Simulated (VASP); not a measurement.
# Cu (a cell with a defect) in VASP: single point with PBEsol

Aim: the single point of Cu (a cell with a defect) with PBEsol.

Everything below comes from runs of VASP 6.6.1. Logs are shortened: lines on timing, memory, paths and dates and some standing lists are left out, and cuts for length are marked.

## 1. The cell of the first run

The cell holds a defect, 26 atoms: a = 7.559 Å, b = 7.559 Å, c = 7.559 Å, α = 60.00°, β = 60.00°, γ = 60.00°.

## 2. Single point, PBEsol (atoms taken out, then relaxed in part)

INCAR

```
PREC = Accurate
ENCUT = 520
EDIFF = 1E-6
ISMEAR = 0
SIGMA = 0.1
LREAL = Auto
LASPH = True
NELM = 100
ALGO = Fast
ISIF = 2
LWAVE = False
LCHARG = False
GGA = PS
NBANDS = 162
```

KPOINTS

```
Automatic mesh
0
Gamma
  4 4 4
```

POSCAR

```
Cu
1.0
    0.0000000000      5.3451185674      5.3451185674
    5.3451185674      0.0000000000      5.3451185674
    5.3451185674      5.3451185674      0.0000000000
Cu
26
Direct
    0.0000000000      0.0000000000      0.3299735435
    0.0000000000      0.0000000000      0.6700264565
    0.0000000000      0.3299735435      0.0000000000
   -0.0000506688      0.3333502229      0.3333502229
    0.0000000000      0.3299735435      0.6700264565
    0.0000000000      0.6700264565      0.0000000000
    0.0000000000      0.6700264565      0.3299735435
    0.0000506688      0.6666497771      0.6666497771
    0.3299735435      0.0000000000      0.0000000000
    0.3333502229     -0.0000506688      0.3333502229
    0.3299735435      0.0000000000      0.6700264565
    0.3333502229      0.3333502229     -0.0000506688
    0.3333502229      0.3333502229      0.3333502229
    0.3327097729      0.3327097729      0.6672902271
    0.3299735435      0.6700264565      0.0000000000
    0.3327097729      0.6672902271      0.3327097729
    0.3327097729      0.6672902271      0.6672902271
    0.6700264565      0.0000000000      0.0000000000
    0.6700264565      0.0000000000      0.3299735435
    0.6666497771      0.0000506688      0.6666497771
    0.6700264565      0.3299735435      0.0000000000
    0.6672902271      0.3327097729      0.3327097729
    0.6672902271      0.3327097729      0.6672902271
    0.6666497771      0.6666497771      0.0000506688
    0.6672902271      0.6672902271      0.3327097729
    0.6666497771      0.6666497771      0.6666497771
```

Potentials or basis: VASP PAW PBE potentials, release 64 (Cu).

Run with:

```sh
> cat potpaw_PBE.64/Cu/POTCAR > POTCAR
> mpirun -np 1 vasp_std > vasp.out
```

OUTCAR:

```text
PREC = Accurate
   ENCUT = 520
   EDIFF = 1E-6
   ISMEAR = 0
   LREAL = Auto
   LASPH = True
   NELM = 100
   ISIF = 2
   GGA = PS

 ion  position               nearest neighbor table
   1  0.000  0.000  0.330-   3 2.49   7 2.49   9 2.49  19 2.49  16 2.52  22 2.52  10 2.53   4 2.53
                            20 2.53   8 2.53   2 2.57
   2  0.000  0.000  0.670-   5 2.49   6 2.49  11 2.49  18 2.49  17 2.52  23 2.52  20 2.53   8 2.53
                            10 2.53   4 2.53   1 2.57
   3  0.000  0.330  0.000-   1 2.49   5 2.49   9 2.49  21 2.49  14 2.52  22 2.52  12 2.53   4 2.53
                             8 2.53  24 2.53   6 2.57
   4  1.000  0.333  0.333-  22 2.52  23 2.52  25 2.52  10 2.52  12 2.52  13 2.52   1 2.53   3 2.53
                             2 2.53   6 2.53   7 2.53   5 2.53
   5  0.000  0.330  0.670-   2 2.49   3 2.49  11 2.49  21 2.49  14 2.52  23 2.52  13 2.53  26 2.53
                             8 2.53   4 2.53   7 2.57
   6  0.000  0.670  0.000-   2 2.49   7 2.49  15 2.49  18 2.49  17 2.52  25 2.52  24 2.53   8 2.53
                            12 2.53   4 2.53   3 2.57
   7  0.000  0.670  0.330-   1 2.49   6 2.49  15 2.49  19 2.49  16 2.52  25 2.52  13 2.53  26 2.53
                             4 2.53   8 2.53   5 2.57
   8  0.000  0.667  0.667-  17 2.52  16 2.52  14 2.52  20 2.52  24 2.52  26 2.52   2 2.53   6 2.53
                             3 2.53   1 2.53   5 2.53   7 2.53
   9  0.330  0.000  0.000-   1 2.49   3 2.49  11 2.49  15 2.49  14 2.52  16 2.52  12 2.53  10 2.53
[... 21 lines left out ...]
  20  0.667  0.000  0.667-  23 2.52  22 2.52  14 2.52   8 2.52  24 2.52  26 2.52   2 2.53  18 2.53
                             1 2.53   9 2.53  11 2.53  19 2.53
  21  0.670  0.330  0.000-   3 2.49   5 2.49  18 2.49  19 2.49  22 2.52  23 2.52  13 2.53  26 2.53
                            24 2.53  12 2.53  15 2.57
  22  0.667  0.333  0.333-   1 2.52   3 2.52  19 2.52  21 2.52   4 2.52  20 2.52  24 2.52  13 2.52
                            14 2.53  23 2.53  16 2.53  25 2.53
  23  0.667  0.333  0.667-   2 2.52   5 2.52  18 2.52  21 2.52  20 2.52  12 2.52   4 2.52  26 2.52
                            14 2.53  22 2.53  25 2.53  17 2.53
  24  0.667  0.667  0.000-  25 2.52  22 2.52  16 2.52   8 2.52  20 2.52  26 2.52   6 2.53  18 2.53
                             3 2.53   9 2.53  21 2.53  15 2.53
  25  0.667  0.667  0.333-   6 2.52   7 2.52  18 2.52  19 2.52  24 2.52  10 2.52   4 2.52  26 2.52
                            22 2.53  23 2.53  16 2.53  17 2.53
  26  0.667  0.667  0.667-  17 2.52  23 2.52  25 2.52   8 2.52  24 2.52  20 2.52  19 2.53   5 2.53
                            21 2.53  11 2.53  15 2.53   7 2.53

  LATTYP: Found a face centered cubic cell.
 ALAT       =    10.6902371348

  Lattice vectors:

 A1 = (   0.0000000000,   5.3451185674,   5.3451185674)
 A2 = (   5.3451185674,   0.0000000000,   5.3451185674)
 A3 = (   5.3451185674,   5.3451185674,   0.0000000000)

Analysis of symmetry for initial positions (statically):
=====================================================================
 Subroutine PRICEL returns:
 Original cell was already a primitive cell.

 Routine SETGRP: Setting up the symmetry group for a
 face centered cubic supercell.

 Subroutine GETGRP returns: Found 48 space group operations
 (whereof 48 operations were pure point group operations)
 out of a pool of 48 trial point group operations.

The static configuration has the point symmetry O_h .

Analysis of symmetry for dynamics (positions and initial velocities):
=====================================================================
 Subroutine PRICEL returns:
 Original cell was already a primitive cell.

 Routine SETGRP: Setting up the symmetry group for a
 face centered cubic supercell.

 Subroutine GETGRP returns: Found 48 space group operations
 (whereof 48 operations were pure point group operations)
 out of a pool of 48 trial point group operations.

The dynamic configuration has the point symmetry O_h .

 Subroutine INISYM returns: Found 48 space group operations
 (whereof 48 operations are pure point group operations),
 and found     1 'primitive' translations

----------------------------------------------------------------------------------------

                                     Primitive cell

  volume of cell :     305.4232

  direct lattice vectors                    reciprocal lattice vectors
     0.000000000  5.345118567  5.345118567    -0.093543294  0.093543294  0.093543294
     5.345118567  0.000000000  5.345118567     0.093543294 -0.093543294  0.093543294
     5.345118567  5.345118567  0.000000000     0.093543294  0.093543294 -0.093543294
[... 68 lines left out ...]

 Generating k-lattice:

  Cartesian coordinates                     Fractional coordinates (reciprocal lattice)
    -0.023385824  0.023385824  0.023385824     0.250000000  0.000000000  0.000000000
     0.023385824 -0.023385824  0.023385824     0.000000000  0.250000000  0.000000000
     0.023385824  0.023385824 -0.023385824     0.000000000  0.000000000  0.250000000

  Length of vectors
     0.040505435  0.040505435  0.040505435

  Shift w.r.t. Gamma in fractional coordinates (k-lattice)
     0.000000000  0.000000000  0.000000000

 Subroutine IBZKPT returns following result:
 ===========================================

 Found      8 irreducible k-points:

 Following reciprocal coordinates:
            Coordinates               Weight
  0.000000  0.000000  0.000000      1.000000
  0.250000  0.000000  0.000000      8.000000
  0.500000  0.000000  0.000000      4.000000
  0.250000  0.250000  0.000000      6.000000
  0.500000  0.250000  0.000000     24.000000
 -0.250000  0.250000  0.000000     12.000000
  0.500000  0.500000  0.000000      3.000000
 -0.250000  0.500000  0.250000      6.000000
   k-points           NKPTS =      8   k-points in BZ     NKDIM =      8   number of bands    NBANDS=    162
   number of dos      NEDOS =    301   number of ions     NIONS =     26
   total plane-waves  NPLWV = 175616
   dimension x,y,z NGX =    56 NGY =   56 NGZ =   56
   dimension x,y,z NGXF=   112 NGYF=  112 NGZF=  112
   ions per type =              26
   NGX,Y,Z   is equivalent  to a cutoff of  12.32, 12.32, 12.32 a.u.
   NGXF,Y,Z  is equivalent  to a cutoff of  24.63, 24.63, 24.63 a.u.
 SYSTEM =  unknown system
   PREC   = accura    normal or accurate (medium, high low for compatibility)
   ISTART =      0    job   : 0-new  1-cont  2-samecut
   ICHARG =      2    charge: 1-file 2-atom 10-const
   ISPIN  =      1    spin polarized calculation?
   LNONCOLLINEAR =      F non collinear calculations
   LSORBIT =      F    spin-orbit coupling
   LASPH  =      T    aspherical Exc in radial PAW
   ENCUT  =  520.0 eV  38.22 Ry    6.18 a.u.  14.05 14.05 14.05*2*pi/ulx,y,z
   NELM   =    100;   NELMIN=  2; NELMDL= -5     # of ELM steps
   EDIFF  = 0.1E-05   stopping-criterion for ELM
   LREAL  =      T    real-space projection
   EDIFFG = 0.1E-04   stopping-criterion for IOM
   NSW    =      0    number of steps for IOM
   IBRION =     -1    ionic relax: 0-MD 1-quasi-New 2-CG
   NFREE  =      0    steps in history (QN), initial steepest desc. (CG)
   ISIF   =      2    stress and relaxation
   ISYM   =      2    0-nonsym 1-usesym 2-fastsym
   POTIM  = 0.5000    time-step for ionic-motion
   TEBEG  =    0.0;   TEEND  =   0.0 temperature during run
   PSTRESS=    0.0 pullay stress
   NELECT =     286.0000    total number of electrons
   NUPDOWN=      -1.0000    fix difference up-down
   EMIN   =  10.00;   EMAX   =-10.00  energy-range for DOS
   EFERMI =   0.00;   METHOD = LEGACY
   ISMEAR =     0;   SIGMA  =   0.10  broadening in eV -4-tet -1-fermi 0-gaus
   EFERMI_NEDOS =   21; number of points for ismear=-14 and -15
   IALGO  =     68    algorithm
   IMIX   =      4    mixing-type and parameters
     AMIX     =   0.40;   BMIX     =  1.00
     AMIX_MAG =   1.60;   BMIX_MAG =  1.00
  volume/ion in A,a.u.               =      11.75        79.27
  Fermi-wavevector in a.u.,A,eV,Ry     =   1.601632  3.026646 34.902021  2.565226
  Thomas-Fermi vector in A             =   2.698580
   LORBIT       =      0    0 simple, 1 ext, 2 COOP (PROOUT), +10 PAW based schemes
   GGA     = PS    functional components
   LHFCALC =     F    Hartree Fock is set to
   AEXX    =    0.0000 exact exchange contribution
   IVDW    =     0    specifies the selected vdW correction
   LEPSILON=     F    determine dielectric tensor
   LRPA    =     F    only Hartree local field effects (RPA)
 non-spin polarized calculation
 RMM-DIIS sequential band-by-band and
 Gauss-broadening in eV      SIGMA  =   0.10
  energy-cutoff  :      520.00
  volume of cell :      305.42
 maximum number of plane-waves:      8291
   NGX = 29   NGY = 29   NGZ = 29

 number of electron     286.0000034 magnetization

 Free energy of the ion-electron system (eV)
  ---------------------------------------------------
  ext. energy  EPLUGINS =         0.00000000
  ---------------------------------------------------
  free energy    TOTEN  =      -110.63508206 eV

  energy without entropy =     -110.55809906  energy(sigma->0) =     -110.59659056

 E-fermi :   7.3721     XC(G=0): -12.9052

 val. band max:        7.3477225586   @ k =   0.5000   0.2500   0.0000
 cond. band min:       7.3721374356   @ k =  -0.2500   0.5000   0.2500
 fundamental gap:      0.0244148770
 Fermi energy:         7.3721194931

 k-point     1 :       0.0000    0.0000    0.0000
  band No.  band energies     occupation
      1      -2.0438      2.00000
      2       1.2334      2.00000
      3       1.3179      2.00000
      4       1.3179      2.00000
      5       1.3179      2.00000
      6       1.3556      2.00000
[... 1253 lines left out ...]
    154      10.0636      0.00000
    155      10.0636      0.00000
 [bands above 155 left out]

------------------------ aborting loop because EDIFF is reached ----------------------------------------

  FORCE on cell =-STRESS in cart. coord.  units (eV):
  Direction    XX          YY          ZZ          XY          YZ          ZX
  --------------------------------------------------------------------------------------
  -------------------------------------------------------------------------------------
  Total       -2.6936556     -2.6936556     -2.6936556      0.0000000     -0.0000000      0.0000000
  in kB      -14.1302753    -14.1302753    -14.1302753      0.0000000     -0.0000000      0.0000000
  external PRESSURE =     -14.1302753 kB  Pullay stress =       0.0000000 kB

 VOLUME and BASIS-vectors are now :
 -----------------------------------------------------------------------------
  energy-cutoff  :      520.00
  volume of cell :      305.42
      direct lattice vectors                 reciprocal lattice vectors
     0.000000000  5.345118567  5.345118567    -0.093543294  0.093543294  0.093543294
     5.345118567  0.000000000  5.345118567     0.093543294 -0.093543294  0.093543294
     5.345118567  5.345118567  0.000000000     0.093543294  0.093543294 -0.093543294

 POSITION                                       TOTAL-FORCE (eV/Angst)
 -----------------------------------------------------------------------------------
      1.76375      1.76375      0.00000        -0.004078     -0.004078     -0.000000
      3.58137      3.58137      0.00000         0.004078      0.004078     -0.000000
      1.76375      0.00000      1.76375        -0.004078      0.000000     -0.004078
      3.56359      7.12664      7.12664        -0.002104      0.002104      0.002104
      5.34512      3.58137      1.76375        -0.000000      0.004078     -0.004078
      3.58137      0.00000      3.58137         0.004078      0.000000      0.004078
[... 18 lines left out ...]
      5.34512      5.34512      7.13349        -0.000000      0.000000     -0.001953
      7.12664      7.12664      7.12664         0.002104      0.002104      0.002104
 -----------------------------------------------------------------------------------
    total drift:                               -0.000000     -0.000000      0.000000

  FREE ENERGIE OF THE ION-ELECTRON SYSTEM (eV)
  ---------------------------------------------------
  free  energy   TOTEN  =      -110.6350820639 eV

  energy  without entropy=     -110.5580990558  energy(sigma->0) =     -110.59659056
```

Wall time 36 min (1 thread of Intel Xeon Platinum 8259CL at 2.50GHz (Skylake/Cascade Lake), shared host); peak memory 0.56 GiB.

Results:

| Property | Result |
| --- | --- |
| Free energy | -110.6351 eV |
| Pressure | -1.4 GPa |
| Largest force | 0.006 eV/Å |
| Band gap on the k mesh | zero (bands 143 and 144 overlap by 1.89 eV) |

Forces on the atoms (eV/Å):
```
Cu  -0.004 -0.004  0.000
Cu   0.004  0.004  0.000
Cu  -0.004  0.000 -0.004
Cu  -0.002  0.002  0.002
Cu   0.000  0.004 -0.004
Cu   0.004  0.000  0.004
Cu   0.000 -0.004  0.004
Cu   0.002 -0.002 -0.002
Cu   0.000 -0.004 -0.004
Cu   0.002 -0.002  0.002
Cu   0.004  0.000 -0.004
Cu   0.002  0.002 -0.002
Cu  -0.002 -0.002 -0.002
Cu   0.000  0.000  0.002
Cu   0.004 -0.004  0.000
Cu   0.000  0.002  0.000
Cu  -0.002  0.000  0.000
Cu   0.000  0.004  0.004
Cu  -0.004  0.000  0.004
Cu  -0.002  0.002 -0.002
Cu  -0.004  0.004  0.000
Cu   0.002  0.000  0.000
Cu   0.000 -0.002  0.000
Cu  -0.002 -0.002  0.002
Cu   0.000  0.000 -0.002
Cu   0.002  0.002  0.002
```

Levels at points of the mesh, in eV from the Fermi level:
| k point | band 142 | band 143 | band 144 | band 145 | band 146 | band 147 |
| --- | --- | --- | --- | --- | --- | --- |
| (0.00, 0.00, 0.00) | -1.68 | -1.68 | -1.68 | -1.66 | 3.36 | 3.36 |
| (0.50, 0.00, 0.00) | -0.13 | -0.12 | -0.12 | -0.10 | 1.31 | 1.31 |
| (0.50, 0.50, 0.00) | 0.19 | 0.19 | 0.24 | 0.55 | 0.55 | 0.59 |

Caveat: the cell differs from its parent crystal (atoms taken out, then relaxed in part); the PAW data sets were made with another functional, which shifts forces and pressure a little.

The gap in the log of VASP goes by the Fermi energy; the results here count the filled bands.